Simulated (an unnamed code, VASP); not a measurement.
CO2 in VASP and in the unnamed code

```
CELL_PARAMETERS angstrom
6.10632 0.00000 0.00000
0.00000 6.10632 0.00000
0.00000 0.00000 6.72489
ATOMIC_POSITIONS crystal
C 0.00000 0.00000 0.00000
C 0.50000 0.00000 0.50000
C 0.50000 0.50000 0.00000
C 0.00000 0.50000 0.50000
O 0.11148 0.11148 0.11148
O 0.38852 0.88852 0.61148
O 0.61148 0.38852 0.88852
O 0.88852 0.61148 0.38852
O 0.88852 0.88852 0.88852
O 0.61148 0.11148 0.38852
O 0.38852 0.61148 0.11148
O 0.11148 0.38852 0.61148
```

Alike in both runs: task single point; functional PBE; k mesh 4 × 4 × 4; occupations gaussian, width 0.05 eV; no spin polarisation.

|  | VASP | unnamed code |
| --- | --- | --- |
| version | VASP 6.6.1 | unnamed code |
| potentials or method | VASP PAW PBE potentials, release 64 (C, O) | scalar-relativistic, plane waves, PAW |
| plane-wave cutoff (eV) | 520 | 520 |
| valence electrons in the cell | 64 | 64 |

VASP gave:

| Quantity | Value |
| --- | --- |
| gap on the k mesh at the Fermi level (eV) | 6.17 |
| least direct gap on the mesh (eV) | 6.17 |
| pressure (GPa) | -8.3 |
| traceless stress, the component that is largest in VASP (GPa) | -1.20 |
| rms of the force components (eV/Å) | 1.821 |

Problem. Which values does the unnamed code return?

Solution. gap on the k mesh at the Fermi level (eV): 6.19; least direct gap on the mesh (eV): 6.19; pressure (GPa): -9.1; traceless stress, the component that is largest in VASP (GPa): -1.32; rms of the force components (eV/Å): 2.034.

Atom by atom the forces differ by 0.213 eV/Å (rms over components).

Noted on VASP's run: the standard files for N, O and F lose accuracy on very short bonds.

Time and hardware:

|  | VASP | unnamed code |
| --- | --- | --- |
| wall time | not given | 5.2 s |
| run on | 1 core | 2 threads |
| processor | virtual AMD Turin | Intel Xeon 6975P-C (Granite Rapids) |
| launch command | `mpirun -np 1 vasp_std > vasp.out` | `dft run input.yaml --threads 2 --pin off --max-ram 4096MiB --backend cpu --events-out ev --progress --plain --runs-dir out` |

Each time is that of a single run on a shared host, so it is rough. A run may also have computed things that aren't shown. The unnamed code was a development build. These times show the scale of the cost.
